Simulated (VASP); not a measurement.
# SiTeS in VASP: settings compared, part 2 of 2

VASP 6.6.1.

## 3. Single point, PBE

Contents of INCAR:

```
PREC = Accurate ; ENCUT = 400
EDIFF = 1E-6 ; ISMEAR = 1
SIGMA = 0.5 ; LREAL = F
LASPH = T ; NELM = 120
ALGO = Normal ; ISIF = 2
LWAVE = F ; LCHARG = T
LDIPOL = T ; IDIPOL = 3
DIPOL = 0.5 0.5 0.306 ; GGA = PE
LELF = T ; LVHAR = T
LVACPOTAV = T ; NBANDS = 15
GGA_COMPAT = F ; NELMDL = -8
```

Contents of KPOINTS:

```
Automatic mesh
0
Gamma
  6 6 1
```

Contents of POSCAR:

```
SiTeS
1.0
    3.5392658533      0.0000000000      0.0000000000
   -1.7696329266      3.0650941397      0.0000000000
    0.0000000000      0.0000000000     29.4439324216
Si S Te
1 1 1
Direct
    0.0000000000      0.0000000000      0.3106656095
    0.3333333333      0.6666666667      0.3531370927
    0.6666666667      0.3333333333      0.2531943761
```

Potentials or basis: VASP PAW PBE potentials, release 64 (Si, S, Te).

Command:

```bash
cat potpaw_PBE.64/Si/POTCAR potpaw_PBE.64/S/POTCAR potpaw_PBE.64/Te/POTCAR > POTCAR
mpirun -np 1 vasp_std > vasp.out
```

OUTCAR:

```text
PREC = Accurate
   ENCUT = 400
   EDIFF = 1E-6
   ISMEAR = 1
   LREAL = F
   LASPH = T
   NELM = 120
   ISIF = 2
   GGA = PE
   NELMDL = -8

 ion  position               nearest neighbor table
   1  0.000  0.000  0.311-   2 2.40   2 2.40   2 2.40   3 2.65   3 2.65   3 2.65
   2  0.333  0.667  0.353-   1 2.40   1 2.40   1 2.40
   3  0.667  0.333  0.253-   1 2.65   1 2.65   1 2.65

  LATTYP: Found a hexagonal cell.
 ALAT       =     3.5392658533
 C/A-ratio  =     8.3192203248

  Lattice vectors:

 A1 = (   3.5392658533,   0.0000000000,   0.0000000000)
 A2 = (  -1.7696329266,   3.0650941397,   0.0000000000)
 A3 = (   0.0000000000,   0.0000000000,  29.4439324216)

Analysis of symmetry for initial positions (statically):
=====================================================================
 Subroutine PRICEL returns:
 Original cell was already a primitive cell.

 Routine SETGRP: Setting up the symmetry group for a
 hexagonal supercell.

 Subroutine GETGRP returns: Found  6 space group operations
 (whereof  6 operations were pure point group operations)
 out of a pool of 24 trial point group operations.

The static configuration has the point symmetry C_3v.

Analysis of symmetry for dynamics (positions and initial velocities):
=====================================================================
 Subroutine PRICEL returns:
 Original cell was already a primitive cell.

 Routine SETGRP: Setting up the symmetry group for a
 hexagonal supercell.

 Subroutine GETGRP returns: Found  6 space group operations
 (whereof  6 operations were pure point group operations)
 out of a pool of 24 trial point group operations.

The dynamic configuration has the point symmetry C_3v.

 Subroutine INISYM returns: Found  6 space group operations
 (whereof  6 operations are pure point group operations),
 and found     1 'primitive' translations

----------------------------------------------------------------------------------------
[... 111 lines left out ...]
  volume of cell :      319.41
 maximum number of plane-waves:      5828
 NGX is ok and might be reduce to    24
   NGX = 11   NGY = 11   NGZ = 97

 number of electron      15.9999996 magnetization

 dipolmoment           0.000000      0.000000      0.046162 electrons x Angstroem

 Free energy of the ion-electron system (eV)
  ---------------------------------------------------
  ext. energy  EPLUGINS =         0.00000000
  ---------------------------------------------------
  free energy    TOTEN  =       -13.01801012 eV

  energy without entropy =      -13.01011143  energy(sigma->0) =      -13.01537723

 E-fermi :  -2.4084     XC(G=0):  -2.4065

 val. band max:       -2.4260421501   @ k =   0.1667  -0.0000   0.0000
 cond. band min:      -2.2544136318   @ k =   0.3333  -0.0000   0.0000
 fundamental gap:      0.1716285182
 Fermi energy:        -2.4084006544

 k-point     1 :       0.0000    0.0000    0.0000
  band No.  band energies     occupation
      1     -17.6062      2.00000
      2     -15.2095      2.00000
      3      -9.0018      2.00000
      4      -4.7707      2.00000
      5      -4.7707      2.00000
      6      -4.7493      2.00000
      7      -2.1652      0.27497
      8      -2.1652      0.27497
      9      -1.4414     -0.01968
     10       0.9385     -0.00000
     11       1.0861     -0.00000
     12       1.0861     -0.00000
     13       1.7241     -0.00000
     14       2.2357     -0.00000
[... 95 lines left out ...]
      2     -13.2275      2.00000
      3     -11.3095      2.00000
      4      -8.0393      2.00000
      5      -7.6341      2.00000
      6      -7.4973      2.00000
      7      -4.7036      2.00000
      8      -4.1116      2.00002
      9      -1.6163     -0.04759
     10       1.5093     -0.00000
     11       2.5535     -0.00000
     12       2.6791     -0.00000
     13       4.6498     -0.00000
     14       4.7672     -0.00000
     15       5.1322     -0.00000

------------------------ aborting loop because EDIFF is reached ----------------------------------------

  FORCE on cell =-STRESS in cart. coord.  units (eV):
  Direction    XX          YY          ZZ          XY          YZ          ZX
  --------------------------------------------------------------------------------------
  -------------------------------------------------------------------------------------
  Total        0.1191503      0.1191503      0.9215655      0.0000000      0.0000000      0.0000000
  in kB        0.5976583      0.5976583      4.6225752      0.0000000      0.0000000      0.0000000
  external PRESSURE =       1.9392973 kB  Pullay stress =       0.0000000 kB

 VOLUME and BASIS-vectors are now :
 -----------------------------------------------------------------------------
  energy-cutoff  :      400.00
  volume of cell :      319.41
      direct lattice vectors                 reciprocal lattice vectors
     3.539265853  0.000000000  0.000000000     0.282544471  0.163127127  0.000000000
    -1.769632927  3.065094140  0.000000000     0.000000000  0.326254253  0.000000000
     0.000000000  0.000000000 29.443932422     0.000000000  0.000000000  0.033962855

 POSITION                                       TOTAL-FORCE (eV/Angst)
 -----------------------------------------------------------------------------------
      0.00000      0.00000      9.14722        -0.000000     -0.000000      0.497796
     -0.00000      2.04340     10.39774         0.000000     -0.000000      0.031530
      1.76963      1.02170      7.45504        -0.000000      0.000000     -0.529326
 -----------------------------------------------------------------------------------
    total drift:                               -0.000000     -0.000000      0.000335

  FREE ENERGIE OF THE ION-ELECTRON SYSTEM (eV)
  ---------------------------------------------------
  free  energy   TOTEN  =       -13.0180101244 eV

  energy  without entropy=      -13.0101114348  energy(sigma->0) =      -13.01537723

 vacuum level on the upper side and lower side of the slab         2.812         2.042
```

Wall time 63 s (1 thread of Intel Xeon 8481C, shared host); peak memory 0.31 GiB.

What came out:

- Free energy: -13.0180 eV
- Largest force: 0.529 eV/Å
- Band gap on the k mesh: zero (bands 8 and 9 overlap by 0.84 eV)

Forces in eV/Å, atoms in the order of the input:
```
Si   0.000  0.000  0.498
S    0.000  0.000  0.032
Te   0.000  0.000 -0.529
```

Caveat: spin-orbit coupling is left out, which moves the levels of the heavy elements.

## 4. Single point, PBE

Contents of INCAR:

```
ALGO = Normal
DIPOL = 0.5 0.5 0.306
EDIFF = 1E-6
ENCUT = 400
GGA = PE
GGA_COMPAT = F
IDIPOL = 3
ISIF = 2
ISMEAR = -1
LASPH = T
LCHARG = T
LDIPOL = T
LELF = T
LREAL = F
LVACPOTAV = T
LVHAR = T
LWAVE = F
NBANDS = 15
NELM = 120
NELMDL = -8
PREC = Accurate
SIGMA = 0.02
```

Contents of KPOINTS:

```
k-points
0
Gamma
  6 6 1
```

POSCAR is that of step 3.

Command:

```bash
cat potpaw_PBE.64/Si/POTCAR potpaw_PBE.64/S/POTCAR potpaw_PBE.64/Te/POTCAR > POTCAR
mpirun -np 1 vasp_std > vasp.out
```

It took 41 s on 1 thread of Intel Xeon 8481C, shared host; peak memory 0.32 GiB.

The run converged. Its results:

| Property | Result |
| --- | --- |
| Free energy | -13.0019 eV |
| Largest force | 0.313 eV/Å |
| Band gap on the k mesh | zero (bands 8 and 9 overlap by 0.88 eV) |

Forces on the atoms (eV/Å):
```
Si   0.000  0.000  0.195
S    0.000  0.000  0.119
Te   0.000  0.000 -0.313
```

Levels at points of the mesh, in eV from the Fermi level:
| k point | band 5 | band 6 | band 7 | band 8 | band 9 | band 10 | band 11 | band 12 |
| --- | --- | --- | --- | --- | --- | --- | --- | --- |
| (0.00, 0.00, 0.00) | -2.45 | -2.39 | 0.23 | 0.23 | 0.88 | 3.31 | 3.45 | 3.45 |
| (0.50, 0.00, 0.00) | -4.02 | -3.63 | -1.99 | -0.96 | -0.65 | 2.91 | 3.92 | 4.53 |

Caveat: spin-orbit coupling is left out, which moves the levels of the heavy elements.

## 5. Single point, PBE

Contents of INCAR:

```
SYSTEM = SiTeS
ALGO = Normal
DIPOL = 0.5 0.5 0.306
EDIFF = 1E-6
ENCUT = 400
GGA = PE
GGA_COMPAT = .FALSE.
IDIPOL = 3
ISIF = 2
ISMEAR = -1
LASPH = .TRUE.
LCHARG = .FALSE.
LDIPOL = .TRUE.
LREAL = .FALSE.
LWAVE = .FALSE.
NBANDS = 15
NELM = 120
NELMDL = -8
PREC = Accurate
SIGMA = 0.001
```

Contents of KPOINTS:

```
k-points
0
G
  6 6 1
  0 0 0
```

POSCAR is that of step 4.

Command:

```bash
cat potpaw_PBE.64/Si/POTCAR potpaw_PBE.64/S/POTCAR potpaw_PBE.64/Te/POTCAR > POTCAR
mpirun -np 1 vasp_std > vasp.out
```

Wall time 60 s (1 thread of Intel Xeon 8481C, shared host); peak memory 0.32 GiB.

It converged, with:

| Item | Value |
| --- | --- |
| Free energy | -12.9990 eV |
| Largest force | 0.306 eV/Å |
| Band gap on the k mesh | zero (bands 8 and 9 overlap by 0.88 eV) |

Forces in eV/Å, atoms in the order of the input:
```
Si   0.000  0.000  0.185
S    0.000  0.000  0.121
Te   0.000  0.000 -0.306
```

Levels at points of the mesh, in eV from the Fermi level:
| k point | band 4 | band 5 | band 6 | band 7 | band 8 | band 9 | band 10 | band 11 | band 12 | band 13 |
| --- | --- | --- | --- | --- | --- | --- | --- | --- | --- | --- |
| (0.00, 0.00, 0.00) | -2.42 | -2.42 | -2.36 | 0.26 | 0.26 | 0.91 | 3.34 | 3.47 | 3.47 | 4.14 |
| (0.50, 0.00, 0.00) | -6.34 | -3.99 | -3.60 | -1.96 | -0.94 | -0.62 | 2.94 | 3.95 | 4.56 | 4.86 |

Caveat: spin-orbit coupling is left out, which moves the levels of the heavy elements.

## 6. Single point, PBE

Contents of INCAR:

```
SYSTEM = SiTeS
ALGO = Normal ; DIPOL = 0.5 0.5 0.306
EDIFF = 1E-6 ; ENCUT = 400
GGA = PE ; GGA_COMPAT = .False.
IDIPOL = 3 ; ISIF = 2
ISMEAR = 0 ; LASPH = .True.
LCHARG = .False. ; LDIPOL = .True.
LREAL = .False. ; LWAVE = .False.
NBANDS = 15 ; NELM = 120
NELMDL = -8 ; PREC = Accurate
SIGMA = 0.001
```

Contents of KPOINTS:

```
k-points
0
Gamma
  6 6 1
  0 0 0
```

POSCAR is that of step 5.

Potentials or basis: VASP PAW PBE potentials, release 64 (Si, S, Te).

Command:

```bash
cat potpaw_PBE.64/Si/POTCAR potpaw_PBE.64/S/POTCAR potpaw_PBE.64/Te/POTCAR > POTCAR
mpirun -np 1 vasp_std > vasp.out
```

Wall time 49 s (1 thread of Intel Xeon 8481C, shared host); peak memory 0.32 GiB.

It converged, with:

- Free energy: -12.9989 eV
- Largest force: 0.306 eV/Å
- Band gap on the k mesh: zero (bands 8 and 9 overlap by 0.88 eV)

Forces on the atoms (eV/Å):
```
Si   0.000  0.000  0.185
S    0.000  0.000  0.121
Te   0.000  0.000 -0.306
```

Levels at points of the mesh, in eV from the Fermi level:
```csv
k point,band 6,band 7,band 8,band 9,band 10,band 11
"(0.00, 0.00, 0.00)",-2.36,0.26,0.26,0.91,3.34,3.47
"(0.50, 0.00, 0.00)",-3.60,-1.96,-0.93,-0.62,2.94,3.95
```

Caveat: spin-orbit coupling is left out, which moves the levels of the heavy elements.

## 7. The runs side by side

| level | smearing | gap on the mesh (eV) | largest force (eV/Å) |
| --- | --- | --- | --- |
| PBEsol | fermi-dirac 0.02 eV | none | 0.18 |
| PBE | methfessel-paxton 0.5 eV | none | 0.53 |
| PBE | fermi-dirac 0.02 eV | none | 0.31 |
| PBE | fermi-dirac 0.001 eV | none | 0.31 |
| PBE | gaussian 0.001 eV | none | 0.31 |

Alike in all rows: task single point; potentials or basis VASP PAW PBE potentials, release 64 (Si, S, Te); no spin polarisation; cell as given; k mesh 6 × 6 × 1; cutoff (eV) 400.

Caveats: spin-orbit coupling is left out, which moves the levels of the heavy elements; the PAW data sets were made with another functional, which shifts forces and pressure a little (at least some runs).

Absolute energies hang on the potentials; compare differences alone.

The gap in the log of VASP goes by the Fermi energy; the results here count the filled bands.